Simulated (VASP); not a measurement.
V2SiN2: single point with PBE

V2SiN2:

```
CELL_PARAMETERS angstrom
4.15918 0.06566 -0.15585
2.02619 3.75639 0.04719
0.26274 0.71397 7.09831
ATOMIC_POSITIONS crystal
V 0.71919 0.46077 0.94329
V 0.55749 0.79504 0.45066
V 0.17943 0.53963 0.25686
V 0.35322 0.20456 0.74966
Si 0.90620 0.13448 0.36414
Si 0.04093 0.86566 0.83556
N 0.67438 0.56937 0.20853
N 0.82081 0.68448 0.70207
N 0.24378 0.43128 0.99146
N 0.50457 0.31473 0.49777
```

* Program: VASP 6.6.1
* Task: single point
* Functional: PBE
* Potentials or basis: VASP PAW PBE potentials, release 64 (V_sv, Si, N)
* Cutoff: 520 eV
* k mesh: 4 × 4 × 4
* Occupations: gaussian, width 0.1 eV
* Spin: no spin polarisation
* Dipole correction: no
* Further INCAR settings: ALGO = Normal; EDIFF = 1e-06; NBANDS = 51

```json
{"Pressure": "0.4 GPa", "Largest force": "0.021 eV/Å", "Band gap on the k mesh": "zero (bands 40 and 41 overlap by 0.28 eV)"}
```

Forces on the atoms (eV/Å):
```
V    0.001 -0.016  0.006
V   -0.003  0.014  0.009
V    0.001  0.008 -0.009
V   -0.007 -0.014 -0.007
Si  -0.004  0.003  0.002
Si  -0.003 -0.003  0.000
N   -0.009 -0.002 -0.007
N    0.014  0.013 -0.010
N   -0.009  0.000  0.011
N    0.020 -0.003  0.007
```

Stress tensor (GPa, compression positive):
```
 0.31  0.00 -0.05
 0.00  0.19  0.12
-0.05  0.12  0.65
```

Levels at points of the mesh, in eV from the Fermi level:
| k point | band 38 | band 39 | band 40 | band 41 | band 42 | band 43 |
| --- | --- | --- | --- | --- | --- | --- |
| (0.00, 0.00, 0.00) | -1.25 | -0.94 | -0.67 | 0.57 | 0.63 | 0.81 |
| (0.50, 0.00, 0.00) | -0.64 | -0.32 | 0.03 | 0.14 | 0.56 | 0.71 |
| (0.00, 0.50, 0.00) | -0.72 | -0.32 | -0.18 | -0.04 | 0.39 | 0.68 |
| (0.50, 0.50, 0.00) | -0.64 | -0.32 | 0.03 | 0.14 | 0.56 | 0.71 |
| (0.00, 0.00, 0.50) | -1.87 | -1.07 | -0.26 | 0.51 | 0.61 | 0.87 |
| (0.50, 0.00, 0.50) | -0.69 | -0.48 | 0.11 | 0.23 | 0.34 | 0.81 |
| (0.00, 0.50, 0.50) | -0.73 | -0.35 | -0.27 | -0.17 | 0.35 | 0.39 |
| (0.50, 0.50, 0.50) | -0.68 | -0.49 | 0.10 | 0.23 | 0.34 | 0.81 |

It took 7.3 min on 1 thread of Intel Xeon 8259CL, on a shared host, peak memory 0.32 GiB.

Caveat: the k points lie up to 0.43 Å⁻¹ apart; the run has no spin polarisation. With open d or f shells a metallic result of PBE can be an artefact of self-interaction; +U or a hybrid may open a gap.
